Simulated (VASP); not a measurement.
Set up this calculation in VASP 6.6.1, as the native input.

| Property | Result |
| --- | --- |
| Task | single point |
| Functional | PBEsol |
| Potentials or basis | VASP PAW PBE potentials, release 64 (Cd, H) |
| Cutoff | 500 eV |
| k mesh | 6 × 6 × 6 |
| Occupations | fermi-dirac, width 0.02 eV |
| Spin | collinear spin |
| Starting moments | [0.01, 0.04, 0.04] μB |
| Dipole correction | no |
| Further INCAR settings | ALGO = Normal; EDIFF = 1e-06; NBANDS = 18 |

The structure of CdH2 lies in POSCAR:

```
CdH2
1.0
    0.0000000000      2.5271675656      2.5271675656
    2.5271675656      0.0000000000      2.5271675656
    2.5271675656      2.5271675656      0.0000000000
Cd H
1 2
Direct
    0.0000000000      0.0000000000      0.0000000000
    0.2500000000      0.2500000000      0.2500000000
    0.7500000000      0.7500000000      0.7500000000
```

One way to write it, as run:

INCAR

```
SYSTEM = CdH2
PREC     = Accurate       ! precision mode
ENCUT    = 500            ! plane-wave cutoff, eV
EDIFF    = 1E-6           ! SCF threshold, eV
ISMEAR   = -1             ! smearing method
SIGMA    = 0.02           ! smearing width, eV
LREAL    = .FALSE.        ! projectors in reciprocal space
LASPH    = .TRUE.         ! aspherical terms in the spheres
NELM     = 200            ! most SCF steps
ALGO     = Normal         ! electronic algorithm
ISIF     = 2              ! what is computed and relaxed
LWAVE    = .FALSE.        ! write WAVECAR
LCHARG   = .FALSE.        ! write CHGCAR
ISPIN    = 2              ! spin polarisation
MAGMOM   = 0.01 0.04 0.04 ! initial moments
LORBIT   = 11             ! projections on sites
GGA      = PS             ! functional
NBANDS   = 18             ! bands
GGA_COMPAT= .FALSE.
```

KPOINTS

```
regular mesh
0
G
  6 6 6
  0 0 0
```

Potentials or basis: VASP PAW PBE potentials, release 64 (Cd, H).

Command:

```console
$ cat potpaw_PBE.64/Cd/POTCAR potpaw_PBE.64/H/POTCAR > POTCAR
$ mpirun -np 1 vasp_std > vasp.out
```

Results of the run:

| Quantity | Value |
| --- | --- |
| Pressure | -1.5 GPa |
| Net moment | 0.07 μB per cell |
| Valence electrons inside the program's atomic spheres | Cd 10.24; H 0.49 |

Caveat: the structure was generated, so it needn't be the stable form of CdH2; the PAW data sets were made with another functional, which shifts forces and pressure a little.

Wall time 19 s on 1 thread of Intel(R) Xeon(R) Processor (Emerald Rapids), with other jobs on the host, peak memory 0.17 GiB.
